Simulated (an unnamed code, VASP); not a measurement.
Two plane-wave programs on CO

```
CELL_PARAMETERS angstrom
9.29642 0.00000 0.00000
-4.64821 8.05093 0.00000
0.00000 0.00000 23.89406
ATOMIC_POSITIONS crystal
C 0.17912 0.35824 0.61736
O 0.18272 0.36543 0.66518
```

Alike in both runs: task single point; functional PBE; dispersion D3(BJ); k mesh 3 × 3 × 1; occupations gaussian, width 0.1 eV; no spin polarisation.

|  | VASP | unnamed code |
| --- | --- | --- |
| version | VASP 6.6.1 | unnamed code |
| potentials or method | VASP PAW PBE potentials, release 64 (C, O) | scalar-relativistic, plane waves, PAW |
| plane-wave cutoff (eV) | 520 | 420 |
| valence electrons in the cell | 10 | 10 |

VASP gave:

- gap on the k mesh at the Fermi level (eV): 6.90
- rms of the force components (eV/Å): 0.063

Task: Which values does the unnamed code return?

Result: gap on the k mesh at the Fermi level (eV): 6.90; rms of the force components (eV/Å): 0.572.

Atom by atom the forces differ by 0.509 eV/Å (rms over components). One of these differences is far larger than is usual between the two programs; its cause wasn't traced.

Noted on VASP's run: the standard files for N, O and F lose accuracy on very short bonds.

Cost of the runs:

|  | VASP | unnamed code |
| --- | --- | --- |
| wall time | not given | 2.3 s |
| run on | 1 core | 4 threads |
| processor | AMD EPYC 7R43 (Zen 3) | Intel Xeon 6975P-C (Granite Rapids) |
| launch command | `mpirun -np 1 vasp_std > vasp.out` | `dft run input.yaml --threads 4 --pin off --max-ram 10240MiB --backend cpu --events-out ev --progress --plain --runs-dir out` |

Each run was timed once on a host shared with other jobs, which can slow it. A time includes anything else that the run computed. The unnamed code was a development build.
